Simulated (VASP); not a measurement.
Wanted: the native input for a VASP 6.6.1 run.

```yaml
Task: single point
Functional: r2SCAN
Potentials_or_basis: VASP PAW PBE potentials, release 64 (Co_sv)
Cutoff: 760 eV
k_mesh: 9 × 9 × 13
Occupations: fermi-dirac, width 0.1 eV
Spin: no spin polarisation
Dipole_correction: no
Further_INCAR_settings: ALGO = Normal; EDIFF = 1e-06; NBANDS = 32
```

Crystal: Co.

```
CELL_PARAMETERS angstrom
3.85899 0.00000 0.00000
-1.92949 3.34198 0.00000
0.00000 0.00000 2.36612
ATOMIC_POSITIONS crystal
Co 0.00000 0.00000 0.00000
Co 0.33333 0.66667 0.50000
Co 0.66667 0.33333 0.50000
```

This isn't the form of Co at room conditions, which is hcp.

The input as run:

POSCAR

```
Co
1.0
    3.8589857588      0.0000000000      0.0000000000
   -1.9294928794      3.3419796999      0.0000000000
    0.0000000000      0.0000000000      2.3661206660
Co
3
Direct
    0.0000000000      0.0000000000      0.0000000000
    0.3333333333      0.6666666667      0.5000000000
    0.6666666667      0.3333333333      0.5000000000
```

INCAR.step1

```
SYSTEM = Co
PREC = Accurate
ENCUT = 760
ISMEAR = -1
SIGMA = 0.1
LREAL = .FALSE.
LASPH = .TRUE.
NELM = 120
NBANDS = 32
GGA = PE
ALGO = Normal
EDIFF = 1E-5
LWAVE = .TRUE.
LCHARG = .FALSE.
GGA_COMPAT = .FALSE.
```

INCAR.step2

```
SYSTEM = Co
PREC = Accurate
ENCUT = 760
EDIFF = 1E-6
ISMEAR = -1
SIGMA = 0.1
LREAL = .FALSE.
LASPH = .TRUE.
NELM = 120
ALGO = Normal
ISIF = 2
LWAVE = .FALSE.
LCHARG = .TRUE.
METAGGA = R2SCAN
LMIXTAU = .TRUE.
LELF = .TRUE.
LVHAR = .TRUE.
NBANDS = 32
ISTART = 1
GGA_COMPAT = .FALSE.
```

KPOINTS

```
Automatic mesh
0
G
  9 9 13
  0 0 0
```

Potentials or basis: VASP PAW PBE potentials, release 64 (Co_sv).

Command:

```console
$ cat potpaw_PBE.64/Co_sv/POTCAR > POTCAR
$ cp INCAR.step1 INCAR
$ mpirun -np 1 vasp_std > vasp.out
$ cp INCAR.step2 INCAR
$ mpirun -np 1 vasp_std > vasp.out
```

Results of the run:

* Pressure: -0.7 GPa
* Band gap on the k mesh: zero (an odd number of electrons rules out a gap without spin polarisation)

Caveat: the PAW data sets were made with another functional, which shifts forces and pressure a little; the run has no spin polarisation.

Wall time 5.5 min on 1 thread of Intel(R) Xeon(R) Platinum 8375C CPU @ 2.90GHz (Ice Lake), with other jobs on the host, peak memory 0.24 GiB.
